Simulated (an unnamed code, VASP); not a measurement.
**BiAs: VASP beside the unnamed code**

```xyz
2
Lattice="0.0000 3.3529 3.3529 3.3529 0.0000 3.3529 3.3529 3.3529 0.0000" Properties=species:S:1:pos:R:3 pbc="T T T"
Bi    0.0000    0.0000    0.0000
As    1.6764    1.6764    1.6764
```

Alike in both runs: task electric field gradients; functional PBEsol; k mesh 10 × 10 × 10; occupations fermi-dirac, width 0.03 eV; no spin polarisation.

```csv
,VASP,unnamed code
version,VASP 6.6.1,unnamed code
potentials or method,"VASP PAW PBE potentials, release 64 (Bi_d, As)","PAW with the unnamed code's default frozen-core files, scalar-relativistic"
plane-wave cutoff (eV),400,420
valence electrons in the cell,20,30
```

```tsv
	VASP	unnamed code	unnamed code less VASP
pressure (GPa)	-1.8	-1.8	0.00
```

VASP's potentials were made for PBE, not for PBEsol. VASP's potentials hold 20 valence electrons a cell and the unnamed code's 30, so a difference there can come from the potentials and not from the codes.

Neither program's run includes spin-orbit coupling.
